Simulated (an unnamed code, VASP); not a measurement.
# Na2SCl2: VASP beside the unnamed code

INCAR

```
SYSTEM = Na2SCl2
PREC = Accurate
ENCUT = 520
EDIFF = 1E-7
ISMEAR = 0
SIGMA = 0.05
LREAL = .FALSE.
LASPH = .TRUE.
NELM = 150
ALGO = Normal
ISIF = 2
LWAVE = .FALSE.
LCHARG = .FALSE.
ISPIN = 2
MAGMOM = 0 0 0 0 2
LORBIT = 11
LDIPOL = .TRUE.
IDIPOL = 3
DIPOL = 0.5 0.5 0.311
GGA = PE
NBANDS = 29
```

File KPOINTS:

```
regular mesh
0
G
  7 7 1
  0 0 0
```

Contents of POSCAR:

```
Na2SCl2
1.0
    4.0273798085      0.0000000000      0.0000000000
    0.0000000000      4.0273798085      0.0000000000
    0.0000000000      0.0000000000     19.8776080688
Na Cl S
2 2 1
Direct
    0.5000000000      0.5000000000      0.2012314553
    0.0000000000      0.0000000000      0.3409539738
    0.0000000000      0.0000000000      0.2012314553
    0.5000000000      0.5000000000      0.3459977702
    1.0000000000      1.0000000000      0.4642212502
```

Input for the unnamed code:

```yaml
crystal:
  lattice:
    - [4.0273798085, 0.0, 0.0]
    - [0.0, 4.0273798085, 0.0]
    - [0.0, 0.0, 19.8776080688]
  atoms:
    - { symbol: Na, position: [0.5, 0.5, 0.2012314553] }
    - { symbol: Cl, position: [0.0, 0.0, 0.2012314553] }
    - { symbol: Na, position: [0.0, 0.0, 0.3409539738] }
    - { symbol: Cl, position: [0.5, 0.5, 0.3459977702] }
    - { symbol: S, position: [1.0, 1.0, 0.4642212502], spin: 2.0 }
basis:
  ecutwfc: 420
kpoints:
  mp_grid: { grid: [7, 7, 1] }
hamiltonian:
  xc: pbe
scf:
  occupations: { method: gaussian, width: 0.05 }
output:
  forces: true
  eigenvalues: true
  populations: true
magnetization:
  spin_polarized: true
efield:
  axis: 3
  dipole_correction: true
  ramp_width: 0.04
```

Alike in both runs: task single point; functional PBE; k mesh 7 × 7 × 1; occupations gaussian, width 0.05 eV; collinear spin.

|  | VASP | unnamed code |
| --- | --- | --- |
| version | VASP 6.6.1 | unnamed code |
| potentials or method | VASP PAW PBE potentials, release 64 (Na_pv, Cl, S) | scalar-relativistic, plane waves, PAW |
| plane-wave cutoff (eV) | 520 | 420 |
| valence electrons in the cell | 34 | 38 |

```csv
,VASP,unnamed code,unnamed code less VASP
gap on the k mesh at the Fermi level (eV),0.23,0.19,-0.041
least direct gap on the mesh (eV),0.23,0.19,-0.041
rms of the force components (eV/Å),0.443,0.435,-0.0074
net moment per atom (μB),0.40,0.40,0.000
size of the moment on the site where the two differ most (μB),1.07,1.17,+0.100
```

Site moments also hang on the region over which each program counts them. VASP's potentials hold 34 valence electrons a cell and the unnamed code's 38, so a difference there can come from the potentials and not from the codes.

Time and hardware:

- unnamed code: 16 s of wall time on 1 thread of an Intel Xeon 6975P-C (Granite Rapids), started by `dft run input.yaml --threads 1 --pin off --max-ram 3072MiB --backend cpu --events-out ev --progress --plain --runs-dir out`.

Each time is that of a single run on a host shared with other jobs, which can slow it. A run may also have computed things that aren't shown. The unnamed code was a development build. These times show the scale of the cost.
